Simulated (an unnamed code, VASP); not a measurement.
Pd in VASP and in the unnamed code

```
CELL_PARAMETERS angstrom
2.79048 0.00000 0.00000
0.00000 2.79048 0.00000
0.00000 0.00000 33.67731
ATOMIC_POSITIONS crystal
Pd 0.00000 0.00000 0.22041
Pd 0.00000 0.00000 0.33631
Pd 0.00000 0.00000 0.45326
Pd 0.00000 0.00000 0.57021
Pd 0.00000 0.00000 0.68610
Pd 0.50000 0.50000 0.27805
Pd 0.50000 0.50000 0.39475
Pd 0.50000 0.50000 0.51177
Pd 0.50000 0.50000 0.62846
```

Alike in both runs: functional PBE; k mesh 16 × 16 × 1; occupations gaussian, width 0.1 eV; no spin polarisation.

The unnamed code relaxed the structure, and its values are those at the end. VASP's run is a single point on that final structure, the one shown.

|  | VASP | unnamed code |
| --- | --- | --- |
| version | VASP 6.6.1 | unnamed code |
| potentials or method | VASP PAW PBE potentials, release 64 (Pd) | scalar-relativistic, plane waves, PAW |
| plane-wave cutoff (eV) | 520 | 420 |
| valence electrons in the cell | 90 | 162 |

```tsv
	VASP	unnamed code	unnamed code less VASP
rms of the force components (eV/Å)	0.003	0.001	-0.0027
```

The functional is the same, so the differences come from potentials, cutoffs and numerics. VASP's potentials hold 90 valence electrons a cell and the unnamed code's 162, so a difference there can come from the potentials and not from the codes.

Cost of the runs:

|  | VASP | unnamed code |
| --- | --- | --- |
| wall time | not given | 134 s |
| run on | 1 core | 4 threads |
| processor | Intel Xeon Platinum 8124M (Skylake/Cascade Lake) | Arm Neoverse N1 |
| launch command | `mpirun -np 1 vasp_std > vasp.out` | `dft run input.yaml --threads 4 --pin off --max-ram 8192MiB --backend cpu --events-out ev --progress --plain --runs-dir out` |

Each run was timed once on a shared host, so it is rough. The unnamed code's time covers its whole relaxation, of 4 steps. The unnamed code was a development build. These times show the scale of the cost.
